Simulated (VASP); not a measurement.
# GaSb (Imm2) in VASP: single point with PBEsol

Aim: the single point of GaSb with PBEsol.

All numbers are computed with VASP 6.6.1; they aren't measurements. Logs are shortened: lines on timing, memory, paths and dates and some standing lists are left out, and cuts for length are marked.

## Step 1: The cell of the first run

The structure is orthorhombic, space group Imm2 (No. 44). The conventional cell has a = 4.320 Å, b = 4.365 Å, c = 6.085 Å, α = 90.00°, β = 90.00°, γ = 90.00°. Ga (site symmetry mm2) has 4 Sb at 2.65 Å within 3.5 Å. Within 3.5 Å of Sb (site symmetry mm2) lie 4 Ga at 2.65 Å.

## Step 2: Single point, PBEsol

Contents of INCAR:

```
PREC = Accurate
ENCUT = 500
EDIFF = 1E-6
ISMEAR = 0
SIGMA = 0.01
LREAL = F
LASPH = T
NELM = 120
ALGO = Normal
ISIF = 2
LWAVE = F
LCHARG = F
GGA = PS
NBANDS = 16
GGA_COMPAT = F
```

Contents of KPOINTS:

```
regular mesh
0
Gamma
  10 10 10
```

Contents of POSCAR:

```
GaSb
1.0
    0.0158197835      3.0706340710      3.0425619971
    3.0706340710      0.0158197835      3.0425619971
    3.0864538544      3.0864538544     -0.0000000001
Ga Sb
1 1
Direct
    0.0007742514      0.0007742514     -0.0007742514
    0.2492257486      0.2492257486      0.2507742514
```

Potentials or basis: VASP PAW PBE potentials, release 64 (Ga_d, Sb).

The run is started by

```sh
$ cat potpaw_PBE.64/Ga_d/POTCAR potpaw_PBE.64/Sb/POTCAR > POTCAR
$ mpirun -np 1 vasp_std > vasp.out
```

OUTCAR:

```text
PREC = Accurate
   ENCUT = 500
   EDIFF = 1E-6
   ISMEAR = 0
   LREAL = F
   LASPH = T
   NELM = 120
   ISIF = 2
   GGA = PS

 ion  position               nearest neighbor table
   1  0.001  0.001  0.999-   2 2.65   2 2.65   2 2.65   2 2.65
   2  0.249  0.249  0.251-   1 2.65   1 2.65   1 2.65   1 2.65

  LATTYP: Found a body centered orthorhombic cell.
 ALAT       =     4.3201597959
 B/A-ratio  =     1.0103572800
 C/A-ratio  =     1.4085414155

  Lattice vectors:

 A1 = (   3.0706340709,   0.0158197834,  -3.0425619972)
 A2 = (  -3.0706340710,  -0.0158197835,  -3.0425619971)
 A3 = (   0.0158197835,   3.0706340710,   3.0425619971)

Analysis of symmetry for initial positions (statically):
=====================================================================
 Subroutine PRICEL returns:
 Original cell was already a primitive cell.

 Routine SETGRP: Setting up the symmetry group for a
 body centered orthorhombic supercell.

 Subroutine GETGRP returns: Found  4 space group operations
 (whereof  4 operations were pure point group operations)
 out of a pool of  8 trial point group operations.

The static configuration has the point symmetry C_2v.

Analysis of symmetry for dynamics (positions and initial velocities):
=====================================================================
 Subroutine PRICEL returns:
 Original cell was already a primitive cell.

 Routine SETGRP: Setting up the symmetry group for a
 body centered orthorhombic supercell.

 Subroutine GETGRP returns: Found  4 space group operations
 (whereof  4 operations were pure point group operations)
 out of a pool of  8 trial point group operations.

The dynamic configuration has the point symmetry C_2v.

 Subroutine INISYM returns: Found  4 space group operations
 (whereof  4 operations are pure point group operations),
 and found     1 'primitive' translations

----------------------------------------------------------------------------------------

                                     Primitive cell

  volume of cell :      57.3739

  direct lattice vectors                    reciprocal lattice vectors
     0.015819784  3.070634071  3.042561997    -0.163676071  0.163676071  0.164335189
     3.070634071  0.015819784  3.042561997     0.163676071 -0.163676071  0.164335189
     3.086453854  3.086453854 -0.000000000     0.161998210  0.161998210 -0.164335189

  length of vectors
[... 81 lines left out ...]
   NELM   =    120;   NELMIN=  2; NELMDL= -5     # of ELM steps
   EDIFF  = 0.1E-05   stopping-criterion for ELM
   LREAL  =      F    real-space projection
   EDIFFG = 0.1E-04   stopping-criterion for IOM
   NSW    =      0    number of steps for IOM
   IBRION =     -1    ionic relax: 0-MD 1-quasi-New 2-CG
   NFREE  =      0    steps in history (QN), initial steepest desc. (CG)
   ISIF   =      2    stress and relaxation
   ISYM   =      2    0-nonsym 1-usesym 2-fastsym
   POTIM  = 0.5000    time-step for ionic-motion
   TEBEG  =    0.0;   TEEND  =   0.0 temperature during run
   PSTRESS=    0.0 pullay stress
   NELECT =      18.0000    total number of electrons
   NUPDOWN=      -1.0000    fix difference up-down
   EMIN   =  10.00;   EMAX   =-10.00  energy-range for DOS
   EFERMI =   0.00;   METHOD = LEGACY
   ISMEAR =     0;   SIGMA  =   0.01  broadening in eV -4-tet -1-fermi 0-gaus
   EFERMI_NEDOS =   21; number of points for ismear=-14 and -15
   IALGO  =     38    algorithm
   IMIX   =      4    mixing-type and parameters
     AMIX     =   0.40;   BMIX     =  1.00
     AMIX_MAG =   1.60;   BMIX_MAG =  1.00
  volume/ion in A,a.u.               =      28.69       193.59
  Fermi-wavevector in a.u.,A,eV,Ry     =   1.112400  2.102131 16.836309  1.237434
  Thomas-Fermi vector in A             =   2.248974
   LORBIT       =      0    0 simple, 1 ext, 2 COOP (PROOUT), +10 PAW based schemes
   GGA     = PS    functional components
   LHFCALC =     F    Hartree Fock is set to
   AEXX    =    0.0000 exact exchange contribution
   IVDW    =     0    specifies the selected vdW correction
   LEPSILON=     F    determine dielectric tensor
   LRPA    =     F    only Hartree local field effects (RPA)
 non-spin polarized calculation
 Gauss-broadening in eV      SIGMA  =   0.01
  energy-cutoff  :      500.00
  volume of cell :       57.37
 maximum number of plane-waves:      1468
   NGX = 15   NGY = 15   NGZ = 15

 number of electron      17.9999989 magnetization

 Free energy of the ion-electron system (eV)
  ---------------------------------------------------
  ext. energy  EPLUGINS =         0.00000000
  ---------------------------------------------------
  free energy    TOTEN  =        -8.15212969 eV

  energy without entropy =       -8.15212561  energy(sigma->0) =       -8.15212765

 E-fermi :   4.7414     XC(G=0):  -9.2575

 val. band max:        4.7312802639   @ k =   0.0000   0.0000   0.0000
 cond. band min:       4.7514594461   @ k =   0.0000   0.0000   0.0000
 fundamental gap:      0.0201791822
 Fermi energy:         4.7413698559

 k-point     1 :       0.0000    0.0000    0.0000
  band No.  band energies     occupation
      1     -10.2845      2.00000
      2     -10.2843      2.00000
      3     -10.2832      2.00000
      4     -10.2346      2.00000
      5     -10.2335      2.00000
      6      -6.7800      2.00000
[... 433 lines left out ...]
      3     -10.2650      2.00000
      4     -10.2433      2.00000
      5     -10.2303      2.00000
      6      -5.1575      2.00000
[... 8 lines left out ...]
     15      15.0003      0.00000
     16      15.1237      0.00000

 [... further k-points ...]

------------------------ aborting loop because EDIFF is reached ----------------------------------------

  FORCE on cell =-STRESS in cart. coord.  units (eV):
  Direction    XX          YY          ZZ          XY          YZ          ZX
  --------------------------------------------------------------------------------------
  -------------------------------------------------------------------------------------
  Total       -0.1095633     -0.1095633      0.0230555     -0.1386509      0.0000000      0.0000000
  in kB       -3.0595775     -3.0595775      0.6438292     -3.8718565      0.0000000      0.0000000
  external PRESSURE =      -1.8251086 kB  Pullay stress =       0.0000000 kB

 VOLUME and BASIS-vectors are now :
 -----------------------------------------------------------------------------
  energy-cutoff  :      500.00
  volume of cell :       57.37
      direct lattice vectors                 reciprocal lattice vectors
     0.015819784  3.070634071  3.042561997    -0.163676071  0.163676071  0.164335189
     3.070634071  0.015819784  3.042561997     0.163676071 -0.163676071  0.164335189
     3.086453854  3.086453854 -0.000000000     0.161998210  0.161998210 -0.164335189

 POSITION                                       TOTAL-FORCE (eV/Angst)
 -----------------------------------------------------------------------------------
      3.08645      3.08645      0.00471        -0.000000     -0.000000     -0.002097
      1.54323      1.54323      1.51657         0.000000      0.000000      0.002097
 -----------------------------------------------------------------------------------
    total drift:                                0.000002      0.000002     -0.000063

  FREE ENERGIE OF THE ION-ELECTRON SYSTEM (eV)
  ---------------------------------------------------
  free  energy   TOTEN  =        -8.1521296893 eV

  energy  without entropy=       -8.1521256123  energy(sigma->0) =       -8.15212765
```

OSZICAR:

```text
N       E                     dE             d eps       ncg     rms          rms(c)
DAV:   1     0.809856971273E+02    0.80986E+02   -0.84371E+03  5552   0.136E+03
DAV:   2    -0.186178765429E+01   -0.82847E+02   -0.79608E+02  6480   0.294E+02
DAV:   3    -0.813483305504E+01   -0.62730E+01   -0.62604E+01  6496   0.641E+01
DAV:   4    -0.824868685952E+01   -0.11385E+00   -0.11384E+00  6840   0.975E+00
DAV:   5    -0.825129446579E+01   -0.26076E-02   -0.26076E-02  7032   0.131E+00    0.312E+00
DAV:   6    -0.817758843113E+01    0.73706E-01   -0.84336E-02  7512   0.489E+00    0.182E+00
DAV:   7    -0.815181727221E+01    0.25771E-01   -0.41840E-02  6944   0.183E+00    0.366E-01
DAV:   8    -0.815184380576E+01   -0.26534E-04   -0.47707E-03  7208   0.807E-01    0.100E-01
DAV:   9    -0.815212751596E+01   -0.28371E-03   -0.45328E-04  6336   0.163E-01    0.376E-02
DAV:  10    -0.815212051965E+01    0.69963E-05   -0.19265E-05  7200   0.367E-02    0.114E-02
DAV:  11    -0.815212957341E+01   -0.90538E-05   -0.12370E-05  6416   0.244E-02    0.430E-03
DAV:  12    -0.815212968930E+01   -0.11590E-06   -0.49165E-07  5920   0.700E-03
   1 F= -.81521297E+01 E0= -.81521277E+01  d E =-.407703E-05
```

stdout:

```text
POSCAR found type information on POSCAR GaSb
 POSCAR found :  2 types and       2 ions
 scaLAPACK will be used
 -----------------------------------------------------------------------------
|                                                                             |
|                                                                             |
|     You enforced a specific xc type in the INCAR file but a different       |
|     I HOPE YOU KNOW WHAT YOU ARE DOING!                                     |
|                                                                             |
 -----------------------------------------------------------------------------

 LDA part: xc-table for (Slater+PW92), standard interpolation
 POSCAR, INCAR and KPOINTS ok, starting setup
 FFT: planning ... GRIDC
 FFT: planning ... GRID_SOFT
 FFT: planning ... GRID
 WAVECAR not read
 entering main loop
```

Run time: 62 s. Hardware: 1 thread of Intel Xeon (Emerald Rapids), shared host; peak memory 0.29 GiB.

Results:

| Quantity | Value |
| --- | --- |
| Free energy | -8.1521 eV |
| Pressure | -0.2 GPa |
| Band gap on the k mesh | 0.02 eV |

Forces on the atoms (eV/Å):
```
Ga   0.000  0.000 -0.002
Sb   0.000  0.000  0.002
```

Levels at points of the mesh, in eV from the valence-band top:
```
           k point  band 5  band 6  band 7  band 8  band 9  band 10  band 11  band 12  band 13  band 14
(0.00, 0.00, 0.00)  -14.96  -11.51   -0.08   -0.06    0.00     0.02     2.70     2.72     2.79     5.60
(0.50, 0.00, 0.00)  -14.96   -9.87   -6.40   -1.25   -1.15     0.27     3.64     3.71     6.27     9.24
(0.50, 0.50, 0.00)  -14.96   -9.04   -6.82   -2.69   -2.58     0.76     1.12     8.61     8.66     9.95
(0.00, 0.00, 0.50)  -14.96   -9.90   -6.41   -1.17   -1.13     0.37     3.70     3.73     6.32     9.15
(0.50, 0.00, 0.50)  -14.96   -9.07   -6.86   -2.59   -2.58     0.84     1.16     8.61     8.62     9.93
```

Caveat: semilocal functionals underestimate gaps, and a narrow one can read as zero; the PAW data sets were made with another functional, which shifts forces and pressure a little; spin-orbit coupling is left out, which moves the levels of the heavy elements. A k mesh can miss the band edges.
